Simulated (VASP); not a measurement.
# Ni (Fm-3m) in VASP: a series of runs

Ni is run at these levels: PBE; tasks: single point.

All numbers are computed with VASP 6.6.1; they aren't measurements. Logs are shortened: lines on timing, memory, paths and dates and some standing lists are left out, and cuts for length are marked.

**1. The cell of the first run**

The structure is cubic, space group Fm-3m (No. 225). Conventional cell: a = 3.514 Å, b = 3.514 Å, c = 3.514 Å, α = 90.00°, β = 90.00°, γ = 90.00°. Within 3.3 Å of Ni (site symmetry m-3m) lie 12 Ni at 2.49 Å.

**2. Single point, PBE**

INCAR reads:

```
PREC = Accurate
ENCUT = 520
EDIFF = 1E-7
ISMEAR = 0
SIGMA = 0.6
LREAL = False
LASPH = True
NELM = 100
ALGO = Normal
ISIF = 2
LWAVE = False
LCHARG = False
GGA = PE
NBANDS = 11
```

KPOINTS reads:

```
regular mesh
0
Gamma
  15 15 15
```

POSCAR reads:

```
Ni
1.0
    0.0000000000      1.7572466680      1.7572466680
    1.7572466680      0.0000000000      1.7572466680
    1.7572466680      1.7572466680      0.0000000000
Ni
1
Direct
    0.0000000000      0.0000000000      0.0000000000
```

Potentials or basis: VASP PAW PBE potentials, release 64 (Ni).

On the command line:

```console
$ cat potpaw_PBE.64/Ni/POTCAR > POTCAR
$ mpirun -np 1 vasp_std > vasp.out
```

OUTCAR:

```text
PREC = Accurate
   ENCUT = 520
   EDIFF = 1E-7
   ISMEAR = 0
   LREAL = False
   LASPH = True
   NELM = 100
   ISIF = 2
   GGA = PE

 ion  position               nearest neighbor table
   1  0.000  0.000  0.000-

  LATTYP: Found a face centered cubic cell.
 ALAT       =     3.5144933360

  Lattice vectors:

 A1 = (   0.0000000000,   1.7572466680,   1.7572466680)
 A2 = (   1.7572466680,   0.0000000000,   1.7572466680)
 A3 = (   1.7572466680,   1.7572466680,   0.0000000000)

Analysis of symmetry for initial positions (statically):
=====================================================================
 Subroutine PRICEL returns:
 Original cell was already a primitive cell.

 Routine SETGRP: Setting up the symmetry group for a
 face centered cubic supercell.

 Subroutine GETGRP returns: Found 48 space group operations
 (whereof 48 operations were pure point group operations)
 out of a pool of 48 trial point group operations.

The static configuration has the point symmetry O_h .

Analysis of symmetry for dynamics (positions and initial velocities):
=====================================================================
 Subroutine PRICEL returns:
 Original cell was already a primitive cell.

 Routine SETGRP: Setting up the symmetry group for a
 face centered cubic supercell.

 Subroutine GETGRP returns: Found 48 space group operations
 (whereof 48 operations were pure point group operations)
 out of a pool of 48 trial point group operations.

The dynamic configuration has the point symmetry O_h .

 Subroutine INISYM returns: Found 48 space group operations
 (whereof 48 operations are pure point group operations),
 and found     1 'primitive' translations

----------------------------------------------------------------------------------------

                                     Primitive cell

  volume of cell :      10.8525

  direct lattice vectors                    reciprocal lattice vectors
     0.000000000  1.757246668  1.757246668    -0.284536035  0.284536035  0.284536035
     1.757246668  0.000000000  1.757246668     0.284536035 -0.284536035  0.284536035
     1.757246668  1.757246668  0.000000000     0.284536035  0.284536035 -0.284536035

  length of vectors
     2.485122070  2.485122070  2.485122070     0.492830870  0.492830870  0.492830870

  position of ions in fractional coordinates (direct lattice)
     0.000000000  0.000000000  0.000000000

  ion indices of the primitive-cell ions
   primitive index   ion index
                 1           1

----------------------------------------------------------------------------------------

 KPOINTS: regular mesh

Automatic generation of k-mesh.
 Grid dimensions read from file:
 generate k-points for:   15   15   15

 Generating k-lattice:

  Cartesian coordinates                     Fractional coordinates (reciprocal lattice)
    -0.018969069  0.018969069  0.018969069     0.066666667  0.000000000  0.000000000
     0.018969069 -0.018969069  0.018969069     0.000000000  0.066666667  0.000000000
     0.018969069  0.018969069 -0.018969069     0.000000000  0.000000000  0.066666667

  Length of vectors
     0.032855391  0.032855391  0.032855391

  Shift w.r.t. Gamma in fractional coordinates (k-lattice)
     0.000000000  0.000000000  0.000000000

 Subroutine IBZKPT returns following result:
 ===========================================

 Found    120 irreducible k-points:

 Following reciprocal coordinates:
            Coordinates               Weight
  0.000000  0.000000  0.000000      1.000000
  0.066667  0.000000  0.000000      8.000000
  0.133333  0.000000  0.000000      8.000000
  0.200000  0.000000  0.000000      8.000000
  0.266667  0.000000  0.000000      8.000000
  0.333333  0.000000  0.000000      8.000000
[... 16 lines left out ...]
  0.133333  0.133333  0.000000      6.000000
  0.200000  0.133333  0.000000     24.000000
 [... further k-points ...]
   k-points           NKPTS =    120   k-points in BZ     NKDIM =    120   number of bands    NBANDS=     11
   number of dos      NEDOS =    301   number of ions     NIONS =      1
   total plane-waves  NPLWV =   5832
   dimension x,y,z NGX =    18 NGY =   18 NGZ =   18
   dimension x,y,z NGXF=    36 NGYF=   36 NGZF=   36
   ions per type =               1
   NGX,Y,Z   is equivalent  to a cutoff of  12.04, 12.04, 12.04 a.u.
   NGXF,Y,Z  is equivalent  to a cutoff of  24.08, 24.08, 24.08 a.u.
 SYSTEM =  unknown system
   PREC   = accura    normal or accurate (medium, high low for compatibility)
   ISTART =      0    job   : 0-new  1-cont  2-samecut
   ICHARG =      2    charge: 1-file 2-atom 10-const
   ISPIN  =      1    spin polarized calculation?
   LNONCOLLINEAR =      F non collinear calculations
   LSORBIT =      F    spin-orbit coupling
   LASPH  =      T    aspherical Exc in radial PAW
   ENCUT  =  520.0 eV  38.22 Ry    6.18 a.u.   4.62  4.62  4.62*2*pi/ulx,y,z
   NELM   =    100;   NELMIN=  2; NELMDL= -5     # of ELM steps
   EDIFF  = 0.1E-06   stopping-criterion for ELM
   LREAL  =      F    real-space projection
   EDIFFG = 0.1E-05   stopping-criterion for IOM
   NSW    =      0    number of steps for IOM
   IBRION =     -1    ionic relax: 0-MD 1-quasi-New 2-CG
   NFREE  =      0    steps in history (QN), initial steepest desc. (CG)
   ISIF   =      2    stress and relaxation
   ISYM   =      2    0-nonsym 1-usesym 2-fastsym
   POTIM  = 0.5000    time-step for ionic-motion
   TEBEG  =    0.0;   TEEND  =   0.0 temperature during run
   PSTRESS=    0.0 pullay stress
   NELECT =      10.0000    total number of electrons
   NUPDOWN=      -1.0000    fix difference up-down
   EMIN   =  10.00;   EMAX   =-10.00  energy-range for DOS
   EFERMI =   0.00;   METHOD = LEGACY
   ISMEAR =     0;   SIGMA  =   0.60  broadening in eV -4-tet -1-fermi 0-gaus
   EFERMI_NEDOS =   21; number of points for ismear=-14 and -15
   IALGO  =     38    algorithm
   IMIX   =      4    mixing-type and parameters
     AMIX     =   0.40;   BMIX     =  1.00
     AMIX_MAG =   1.60;   BMIX_MAG =  1.00
  volume/ion in A,a.u.               =      10.85        73.24
  Fermi-wavevector in a.u.,A,eV,Ry     =   1.593060  3.010447 34.529407  2.537840
  Thomas-Fermi vector in A             =   2.691349
   LORBIT       =      0    0 simple, 1 ext, 2 COOP (PROOUT), +10 PAW based schemes
   GGA     = PE    functional components
   LHFCALC =     F    Hartree Fock is set to
   AEXX    =    0.0000 exact exchange contribution
   IVDW    =     0    specifies the selected vdW correction
   LEPSILON=     F    determine dielectric tensor
   LRPA    =     F    only Hartree local field effects (RPA)
 non-spin polarized calculation
 Gauss-broadening in eV      SIGMA  =   0.60
  energy-cutoff  :      520.00
  volume of cell :       10.85
 maximum number of plane-waves:       303
   NGX =  9   NGY =  9   NGZ =  9

 number of electron      10.0000013 magnetization

 Free energy of the ion-electron system (eV)
  ---------------------------------------------------
  ext. energy  EPLUGINS =         0.00000000
  ---------------------------------------------------
  free energy    TOTEN  =        -5.62031120 eV

  energy without entropy =       -5.30000710  energy(sigma->0) =       -5.46015915

 E-fermi :   9.3611     XC(G=0): -13.2716

 val. band max:        9.3549142057   @ k =   0.4667   0.4667   0.0000
 cond. band min:       9.3663264537   @ k =  -0.4667   0.4667   0.0000
 fundamental gap:      0.0114122480
 Fermi energy:         9.3610778480

 k-point     1 :       0.0000    0.0000    0.0000
  band No.  band energies     occupation
      1       0.3671      2.00000
      2       7.3618      2.00000
      3       7.3618      2.00000
      4       7.3618      2.00000
      5       8.4552      1.96726
      6       8.4552      1.96726
      7      33.0798      0.00000
      8      37.0274      0.00000
      9      37.0274      0.00000
     10      37.0274      0.00000
     11      40.0399      0.00000

 k-point     2 :       0.0667    0.0000    0.0000
  band No.  band energies     occupation
      1       0.5413      2.00000
      2       7.3142      2.00000
      3       7.4012      2.00000
      4       7.4012      2.00000
      5       8.4384      1.97035
      6       8.4384      1.97035
      7      32.5049      0.00000
      8      35.1067      0.00000
      9      36.6401      0.00000
     10      36.6401      0.00000
     11      40.6198      0.00000

 k-point     3 :       0.1333    0.0000    0.0000
  band No.  band energies     occupation
      1       1.0534      2.00000
      2       7.1900      2.00000
      3       7.4956      1.99999
      4       7.4956      1.99999
      5       8.4112      1.97483
      6       8.4112      1.97483
      7      29.8541      0.00000
      8      34.0723      0.00000
      9      35.9423      0.00000
     10      35.9423      0.00000
     11      41.1088      0.00000

 k-point     4 :       0.2000    0.0000    0.0000
  band No.  band energies     occupation
      1       1.8651      2.00000
      2       7.0463      2.00000
      3       7.5693      1.99998
      4       7.5693      1.99998
      5       8.4456      1.96906
      6       8.4456      1.96906
      7      26.4494      0.00000
      8      33.6158      0.00000
      9      35.3072      0.00000
     10      35.3072      0.00000
     11      41.1783      0.00000
[... 239 lines left out ...]
 k-point    22 :      -0.0667    0.0667    0.0000
  band No.  band energies     occupation
      1       0.8282      2.00000
      2       7.2287      2.00000
      3       7.4588      1.99999
      4       7.4754      1.99999
      5       8.3576      1.98198
      6       8.4752      1.96321
      7      31.5872      0.00000
      8      33.1597      0.00000
      9      35.7464      0.00000
     10      37.6827      0.00000
     11      40.1398      0.00000

 k-point    23 :       0.1333    0.1333    0.0000
  band No.  band energies     occupation
      1       1.2782      2.00000
      2       7.0348      2.00000
      3       7.6217      1.99996
      4       7.6217      1.99996
      5       8.1653      1.99517
      6       8.5718      1.93716
      7      31.7310      0.00000
      8      32.8676      0.00000
      9      32.8676      0.00000
     10      34.0140      0.00000
     11      40.7234      0.00000

 k-point    24 :       0.2000    0.1333    0.0000
  band No.  band energies     occupation
      1       1.8736      2.00000
      2       6.8731      2.00000
      3       7.7097      1.99990
      4       7.7476      1.99986
      5       8.1085      1.99685
      6       8.6364      1.91239
      7      29.1692      0.00000
      8      31.7537      0.00000
      9      32.1365      0.00000
     10      34.4280      0.00000
     11      38.9819      0.00000

 [... further k-points ...]

------------------------ aborting loop because EDIFF is reached ----------------------------------------

  FORCE on cell =-STRESS in cart. coord.  units (eV):
  Direction    XX          YY          ZZ          XY          YZ          ZX
  --------------------------------------------------------------------------------------
  -------------------------------------------------------------------------------------
  Total        0.1132023      0.1132023      0.1132023     -0.0000000     -0.0000000      0.0000000
  in kB       16.7123615     16.7123615     16.7123615     -0.0000000     -0.0000000      0.0000000
  external PRESSURE =      16.7123615 kB  Pullay stress =       0.0000000 kB

 VOLUME and BASIS-vectors are now :
 -----------------------------------------------------------------------------
  energy-cutoff  :      520.00
  volume of cell :       10.85
      direct lattice vectors                 reciprocal lattice vectors
     0.000000000  1.757246668  1.757246668    -0.284536035  0.284536035  0.284536035
     1.757246668  0.000000000  1.757246668     0.284536035 -0.284536035  0.284536035
     1.757246668  1.757246668  0.000000000     0.284536035  0.284536035 -0.284536035

 POSITION                                       TOTAL-FORCE (eV/Angst)
 -----------------------------------------------------------------------------------
      0.00000      0.00000      0.00000         0.000000      0.000000      0.000000
 -----------------------------------------------------------------------------------
    total drift:                                0.000000     -0.000000      0.000000

  FREE ENERGIE OF THE ION-ELECTRON SYSTEM (eV)
  ---------------------------------------------------
  free  energy   TOTEN  =        -5.6203112004 eV

  energy  without entropy=       -5.3000070986  energy(sigma->0) =       -5.46015915
```

It took 34 s on 1 thread of AMD EPYC 7R13, shared host; peak memory 0.09 GiB.

What came out:

```
Free energy            : -5.6203 eV
Pressure               : 1.7 GPa
Band gap on the k mesh : zero (band 5 reaches 9.37 eV, above the bottom of band 6 at 8.41 eV)
```

Caveat: the run has no spin polarisation. Spin polarisation is off, so any magnetic state and its effect on volume and gap are missing.

**3. Single point, PBE**

INCAR reads:

```
ALGO     = Normal         # electronic algorithm
EDIFF    = 1E-7           # SCF threshold, eV
ENCUT    = 520            # plane-wave cutoff, eV
GGA      = PE             # functional
ISIF     = 2              # what is computed and relaxed
ISMEAR   = 0              # smearing method
LASPH    = True           # aspherical terms in the spheres
LCHARG   = True           # write CHGCAR
LELF     = True           # ELF
LREAL    = False          # projectors in reciprocal space
LVHAR    = True         
LWAVE    = False          # write WAVECAR
NBANDS   = 11             # bands
NELM     = 100            # most SCF steps
PREC     = Accurate       # precision mode
SIGMA    = 1.0            # smearing width, eV
```

KPOINTS reads:

```
k-points
0
Gamma
  15 15 15
```

POSCAR is that of step 2.

Potentials or basis: VASP PAW PBE potentials, release 64 (Ni).

On the command line:

```console
$ cat potpaw_PBE.64/Ni/POTCAR > POTCAR
$ mpirun -np 1 vasp_std > vasp.out
```

Run time: 33 s. Hardware: 1 thread of AMD EPYC 7R13, shared host; peak memory 0.1 GiB.

Results (log left out):

```yaml
Free_energy: -5.8687 eV
Pressure: 4.3 GPa
Band_gap_on_the_k_mesh: zero (band 5 reaches 9.35 eV, above the bottom of band 6 at 8.39 eV)
```

Levels at points of the mesh, in eV from the Fermi level:
```csv
k point,band 1,band 2,band 3,band 4,band 5,band 6,band 7,band 8,band 9,band 10
"(0.00, 0.00, 0.00)",-9.15,-2.17,-2.17,-2.17,-1.09,-1.09,23.57,27.51,27.51,27.51
```

Caveat: the run has no spin polarisation. Spin polarisation is off, so any magnetic state and its effect on volume and gap are missing.

**4. Single point, PBE**

INCAR reads:

```
PREC = Accurate
ENCUT = 520
EDIFF = 1E-7
ISMEAR = 1
SIGMA = 0.01
LREAL = F
LASPH = T
NELM = 100
ALGO = Normal
ISIF = 2
LWAVE = F
LCHARG = F
GGA = PE
NBANDS = 11
```

KPOINTS reads:

```
regular mesh
0
Gamma
  15 15 15
```

POSCAR is that of step 3.

On the command line:

```console
$ cat potpaw_PBE.64/Ni/POTCAR > POTCAR
$ mpirun -np 1 vasp_std > vasp.out
```

Run time: 31 s. Hardware: 1 thread of AMD EPYC 7R13, shared host; peak memory 0.1 GiB.

It converged, with:

| Item | Value |
| --- | --- |
| Free energy | -5.4158 eV |
| Pressure | -0.8 GPa |
| Band gap on the k mesh | zero (band 5 reaches 9.38 eV, above the bottom of band 6 at 8.43 eV) |

Levels at points of the mesh, in eV from the Fermi level:
```
           k point  band 2  band 3  band 4  band 5  band 6  band 7  band 8  band 9
(0.00, 0.00, 0.00)   -1.84   -1.84   -1.84   -0.73   -0.73   23.87   27.82   27.82
```

Caveat: the run has no spin polarisation. Spin polarisation is off, so any magnetic state and its effect on volume and gap are missing.

(Part 1 of 2 ends here.)
